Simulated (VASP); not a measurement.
# AcSb (P-6m2) in VASP: further runs, part 2 of 2

VASP 6.6.1. Earlier steps stand in the parts before.

## 3. Single point, PBE

This run uses another cell than the first one, of 41.17 Å³/atom.

File INCAR:

```
  PREC = Accurate
  ENCUT = 520
  EDIFF = 1E-6
  ISMEAR = 0
  SIGMA = 0.05
  LREAL = False
  LASPH = True
  NELM = 100
  ALGO = Normal
  ISIF = 2
  LWAVE = False
  LCHARG = True
  GGA = PE
  LELF = True
  LVHAR = True
  NBANDS = 15
```

File KPOINTS:

```
Automatic mesh
0
Gamma
  6 6 4
```

File POSCAR:

```
AcSb
1.0
    4.6012974776      0.0000000000      0.0000000000
   -2.3006487387      3.9848405059      0.0000000000
    0.0000000000      0.0000000000      4.4906383708
Ac Sb
1 1
Direct
    0.0000000000      0.0000000000      0.0000000000
    0.6666666667      0.3333333333      0.5000000000
```

Potentials or basis: VASP PAW PBE potentials, release 64 (Ac, Sb).

Started as:

```sh
$ cat potpaw_PBE.64/Ac/POTCAR potpaw_PBE.64/Sb/POTCAR > POTCAR
$ mpirun -np 1 vasp_std > vasp.out
```

OUTCAR:

```text
PREC = Accurate
   ENCUT = 520
   EDIFF = 1E-6
   ISMEAR = 0
   LREAL = False
   LASPH = True
   NELM = 100
   ISIF = 2
   GGA = PE

 ion  position               nearest neighbor table
   1  0.000  0.000  0.000-   2 3.48   2 3.48   2 3.48   2 3.48   2 3.48   2 3.48
   2  0.667  0.333  0.500-   1 3.48   1 3.48   1 3.48   1 3.48   1 3.48   1 3.48

  LATTYP: Found a hexagonal cell.
 ALAT       =     4.6012974776
 C/A-ratio  =     0.9759504559

  Lattice vectors:

 A1 = (   4.6012974776,   0.0000000000,   0.0000000000)
 A2 = (  -2.3006487387,   3.9848405059,   0.0000000000)
 A3 = (   0.0000000000,   0.0000000000,   4.4906383708)

Analysis of symmetry for initial positions (statically):
=====================================================================
 Subroutine PRICEL returns:
 Original cell was already a primitive cell.

 Routine SETGRP: Setting up the symmetry group for a
 hexagonal supercell.

 Subroutine GETGRP returns: Found 12 space group operations
 (whereof 12 operations were pure point group operations)
 out of a pool of 24 trial point group operations.

The static configuration has the point symmetry D_3h.

Analysis of symmetry for dynamics (positions and initial velocities):
=====================================================================
 Subroutine PRICEL returns:
 Original cell was already a primitive cell.

 Routine SETGRP: Setting up the symmetry group for a
 hexagonal supercell.

 Subroutine GETGRP returns: Found 12 space group operations
 (whereof 12 operations were pure point group operations)
 out of a pool of 24 trial point group operations.

The dynamic configuration has the point symmetry D_3h.

 Subroutine INISYM returns: Found 12 space group operations
 (whereof 12 operations are pure point group operations),
 and found     1 'primitive' translations

----------------------------------------------------------------------------------------

                                     Primitive cell

  volume of cell :      82.3378

  direct lattice vectors                    reciprocal lattice vectors
     4.601297478  0.000000000  0.000000000     0.217330004  0.125475536  0.000000000
    -2.300648739  3.984840506  0.000000000     0.000000000  0.250951073  0.000000000
     0.000000000  0.000000000  4.490638371     0.000000000  0.000000000  0.222685489

  length of vectors
     4.601297478  4.601297477  4.490638371     0.250951073  0.250951073  0.222685489

  position of ions in fractional coordinates (direct lattice)
     0.000000000  0.000000000  0.000000000
     0.666666667  0.333333333  0.500000000

  ion indices of the primitive-cell ions
   primitive index   ion index
                 1           1
                 2           2

----------------------------------------------------------------------------------------

 KPOINTS: Automatic mesh

Automatic generation of k-mesh.
 Grid dimensions read from file:
 generate k-points for:    6    6    4

 Generating k-lattice:

  Cartesian coordinates                     Fractional coordinates (reciprocal lattice)
     0.036221667  0.020912589  0.000000000     0.166666667  0.000000000  0.000000000
     0.000000000  0.041825179  0.000000000     0.000000000  0.166666667  0.000000000
     0.000000000  0.000000000  0.055671372     0.000000000  0.000000000  0.250000000

  Length of vectors
     0.041825179  0.041825179  0.055671372

  Shift w.r.t. Gamma in fractional coordinates (k-lattice)
     0.000000000  0.000000000  0.000000000

 Subroutine IBZKPT returns following result:
 ===========================================

 Found     21 irreducible k-points:

 Following reciprocal coordinates:
            Coordinates               Weight
  0.000000  0.000000  0.000000      1.000000
  0.166667 -0.000000  0.000000      6.000000
  0.333333 -0.000000  0.000000      6.000000
  0.500000 -0.000000  0.000000      3.000000
  0.166667  0.166667  0.000000      6.000000
  0.333333  0.166667  0.000000     12.000000
[... 13 lines left out ...]
  0.333333  0.166667  0.500000     12.000000
  0.333333  0.333333  0.500000      2.000000
   k-points           NKPTS =     21   k-points in BZ     NKDIM =     21   number of bands    NBANDS=     15
   number of dos      NEDOS =    301   number of ions     NIONS =      2
   total plane-waves  NPLWV =  46656
   dimension x,y,z NGX =    36 NGY =   36 NGZ =   36
   dimension x,y,z NGXF=    72 NGYF=   72 NGZF=   72
   ions per type =               1   1
   NGX,Y,Z   is equivalent  to a cutoff of  13.01, 13.01, 13.33 a.u.
   NGXF,Y,Z  is equivalent  to a cutoff of  26.01, 26.01, 26.65 a.u.
 SYSTEM =  unknown system
   PREC   = accura    normal or accurate (medium, high low for compatibility)
   ISTART =      0    job   : 0-new  1-cont  2-samecut
   ICHARG =      2    charge: 1-file 2-atom 10-const
   ISPIN  =      1    spin polarized calculation?
   LNONCOLLINEAR =      F non collinear calculations
   LSORBIT =      F    spin-orbit coupling
   LASPH  =      T    aspherical Exc in radial PAW
   ENCUT  =  520.0 eV  38.22 Ry    6.18 a.u.   8.56  8.56  8.35*2*pi/ulx,y,z
   NELM   =    100;   NELMIN=  2; NELMDL= -5     # of ELM steps
   EDIFF  = 0.1E-05   stopping-criterion for ELM
   LREAL  =      F    real-space projection
   EDIFFG = 0.1E-04   stopping-criterion for IOM
   NSW    =      0    number of steps for IOM
   IBRION =     -1    ionic relax: 0-MD 1-quasi-New 2-CG
   NFREE  =      0    steps in history (QN), initial steepest desc. (CG)
   ISIF   =      2    stress and relaxation
   ISYM   =      2    0-nonsym 1-usesym 2-fastsym
   POTIM  = 0.5000    time-step for ionic-motion
   TEBEG  =    0.0;   TEEND  =   0.0 temperature during run
   PSTRESS=    0.0 pullay stress
   NELECT =      16.0000    total number of electrons
   NUPDOWN=      -1.0000    fix difference up-down
   EMIN   =  10.00;   EMAX   =-10.00  energy-range for DOS
[... 5 lines left out ...]
     AMIX     =   0.40;   BMIX     =  1.00
     AMIX_MAG =   1.60;   BMIX_MAG =  1.00
  volume/ion in A,a.u.               =      41.17       277.82
  Fermi-wavevector in a.u.,A,eV,Ry     =   0.948233  1.791900 12.233621  0.899146
  Thomas-Fermi vector in A             =   2.076402
   LORBIT       =      0    0 simple, 1 ext, 2 COOP (PROOUT), +10 PAW based schemes
   GGA     = PE    functional components
   LHFCALC =     F    Hartree Fock is set to
   AEXX    =    0.0000 exact exchange contribution
   IVDW    =     0    specifies the selected vdW correction
   LEPSILON=     F    determine dielectric tensor
   LRPA    =     F    only Hartree local field effects (RPA)
 non-spin polarized calculation
 Gauss-broadening in eV      SIGMA  =   0.05
  energy-cutoff  :      520.00
  volume of cell :       82.34
 maximum number of plane-waves:      2260
 NGX is ok and might be reduce to    36
   NGX = 17   NGY = 17   NGZ = 17

 number of electron      16.0000000 magnetization

 Free energy of the ion-electron system (eV)
  ---------------------------------------------------
  ext. energy  EPLUGINS =         0.00000000
  ---------------------------------------------------
  free energy    TOTEN  =       -10.11510807 eV

  energy without entropy =      -10.11500185  energy(sigma->0) =      -10.11505496

 E-fermi :   5.2265     XC(G=0):  -8.9180

 val. band max:        5.1482682296   @ k =   0.5000  -0.0000   0.0000
 cond. band min:       5.3141289548   @ k =   0.1667  -0.0000   0.0000
 fundamental gap:      0.1658607252
 Fermi energy:         5.2265468740

 k-point     1 :       0.0000    0.0000    0.0000
  band No.  band energies     occupation
      1     -30.3426      2.00000
      2      -9.9704      2.00000
      3      -9.9704      2.00000
      4      -9.8800      2.00000
      5      -3.5365      2.00000
      6       4.6404      2.00000
      7       4.6404      2.00000
      8       5.0192      2.00000
      9       5.3428      0.00101
     10       6.9131      0.00000
     11       8.6676      0.00000
     12       8.6676      0.00000
     13       8.7953      0.00000
     14       8.7953      0.00000
     15       9.6353      0.00000
[... 343 lines left out ...]
 k-point    21 :       0.3333    0.3333    0.5000
  band No.  band energies     occupation
      1     -30.3259      2.00000
      2     -10.1634      2.00000
      3     -10.1256      2.00000
      4     -10.0775      2.00000
      5      -2.6718      2.00000
      6       2.8206      2.00000
      7       3.3640      2.00000
      8       4.8004      2.00000
      9       6.5863      0.00000
     10       7.7136      0.00000
     11       9.1132      0.00000
     12       9.5584      0.00000
     13       9.7870      0.00000
     14      10.1654      0.00000
     15      10.2066      0.00000

------------------------ aborting loop because EDIFF is reached ----------------------------------------

  FORCE on cell =-STRESS in cart. coord.  units (eV):
  Direction    XX          YY          ZZ          XY          YZ          ZX
  --------------------------------------------------------------------------------------
  -------------------------------------------------------------------------------------
  Total       -0.1913504     -0.1913504     -2.6408971     -0.0000000      0.0000000     -0.0000000
  in kB       -3.7234076     -3.7234076    -51.3881198     -0.0000000      0.0000000     -0.0000000
  external PRESSURE =     -19.6116450 kB  Pullay stress =       0.0000000 kB

 VOLUME and BASIS-vectors are now :
 -----------------------------------------------------------------------------
  energy-cutoff  :      520.00
  volume of cell :       82.34
      direct lattice vectors                 reciprocal lattice vectors
     4.601297478  0.000000000  0.000000000     0.217330004  0.125475536  0.000000000
    -2.300648739  3.984840506  0.000000000     0.000000000  0.250951073  0.000000000
     0.000000000  0.000000000  4.490638371     0.000000000  0.000000000  0.222685489

 POSITION                                       TOTAL-FORCE (eV/Angst)
 -----------------------------------------------------------------------------------
      0.00000      0.00000      0.00000        -0.000000      0.000000      0.000000
      2.30065      1.32828      2.24532         0.000000     -0.000000      0.000000
 -----------------------------------------------------------------------------------
    total drift:                               -0.000000      0.000000     -0.000000

  FREE ENERGIE OF THE ION-ELECTRON SYSTEM (eV)
  ---------------------------------------------------
  free  energy   TOTEN  =       -10.1151080693 eV

  energy  without entropy=      -10.1150018458  energy(sigma->0) =      -10.11505496
```

Wall time 14 s (1 thread of Intel Xeon 6975P-C (Granite Rapids), shared host); peak memory 0.22 GiB.

What came out:

```
Free energy            : -10.1151 eV
Pressure               : -2.0 GPa
Band gap on the k mesh : 0.17 eV (least direct gap 0.24 eV)
```

Stress tensor (GPa, compression positive):
```
-0.37  0.00  0.00
 0.00 -0.37  0.00
 0.00  0.00 -5.14
```

Caveat: spin-orbit coupling is left out, which moves the levels of the heavy elements. A k mesh can miss the band edges.

## 4. Single point, r2SCAN (38.22 Å³/atom)

This run uses another cell than the first one, of 38.22 Å³/atom.

File POSCAR:

```
AcSb
1.0
    4.5667332727     -0.0000000001      0.0000000000
   -2.2833666363      3.9549070265      0.0000000000
    0.0000000000      0.0000000000      4.2318494419
Ac Sb
1 1
Direct
    0.0000000000      0.0000000000      0.0000000000
    0.6666666667      0.3333333333      0.5000000000
```

File INCAR.step1:

```
PREC = Accurate ; ENCUT = 520
ISMEAR = 0 ; SIGMA = 0.05
LREAL = False ; LASPH = True
NELM = 100 ; NBANDS = 15
GGA = PE ; ALGO = Normal
EDIFF = 1E-4 ; LWAVE = True
LCHARG = False
```

File INCAR.step2:

```
PREC = Accurate ; ENCUT = 520
EDIFF = 1E-6 ; ISMEAR = 0
SIGMA = 0.05 ; LREAL = False
LASPH = True ; NELM = 100
ALGO = Normal ; ISIF = 2
LWAVE = False ; LCHARG = False
METAGGA = R2SCAN ; LMIXTAU = True
NBANDS = 15 ; ISTART = 1
```

File KPOINTS:

```
Automatic mesh
0
Gamma
  8 8 8
```

Started as:

```sh
$ cat potpaw_PBE.64/Ac/POTCAR potpaw_PBE.64/Sb/POTCAR > POTCAR
$ cp INCAR.step1 INCAR
$ mpirun -np 1 vasp_std > vasp.out
$ cp INCAR.step2 INCAR
$ mpirun -np 1 vasp_std > vasp.out
```

Run time: 85 s. Hardware: 1 thread of Intel Xeon 6975P-C (Granite Rapids), shared host; peak memory 0.26 GiB.

It converged, with:

```yaml
Free_energy: -96.8358 eV
Pressure: 2.1 GPa
Band_gap_on_the_k_mesh: 0.05 eV
```

Stress tensor (GPa, compression positive):
```
2.13 0.00 0.00
0.00 2.13 0.00
0.00 0.00 2.00
```

Levels at points of the mesh, in eV from the valence-band top:
```csv
k point,band 4,band 5,band 6,band 7,band 8,band 9,band 10,band 11,band 12,band 13
"(0.00, 0.00, 0.00)",-15.64,-9.58,-1.12,-1.12,-0.11,0.23,1.96,3.74,3.74,3.99
"(0.50, 0.00, 0.00)",-15.57,-8.44,-3.32,-0.95,-0.47,0.10,3.48,3.66,4.11,4.38
"(0.00, 0.00, 0.50)",-15.71,-8.04,-4.03,-0.76,-0.76,1.72,1.72,2.90,2.90,3.16
"(0.50, 0.00, 0.50)",-15.79,-8.54,-2.68,-1.95,-1.75,1.38,3.56,4.45,4.79,5.05
```

Caveat: the PAW data sets were made with another functional, which shifts forces and pressure a little; spin-orbit coupling is left out, which moves the levels of the heavy elements. A k mesh can miss the band edges.

## 5. Overview

| level | cell | k mesh | gap on the mesh (eV) | pressure (GPa) |
| --- | --- | --- | --- | --- |
| r2SCAN | a = 4.643, b = 4.643, c = 4.265 Å, angles 90.0, 90.0, 120.0°, 2 atoms | 8 × 8 × 8 | 0.10 | 0.0 |
| PBE | a = 4.601, b = 4.601, c = 4.491 Å, angles 90.0, 90.0, 120.0°, 2 atoms | 6 × 6 × 4 | 0.17 | -2.0 |
| r2SCAN | a = 4.567, b = 4.567, c = 4.232 Å, angles 90.0, 90.0, 120.0°, 2 atoms | 8 × 8 × 8 | 0.05 | 2.1 |

Alike in all rows: task single point; potentials or basis VASP PAW PBE potentials, release 64 (Ac, Sb); no spin polarisation; cutoff (eV) 520; smearing gaussian 0.05 eV.

Caveats: spin-orbit coupling is left out, which moves the levels of the heavy elements; the PAW data sets were made with another functional, which shifts forces and pressure a little (at least some runs).

Absolute energies hang on the potentials; compare differences alone.
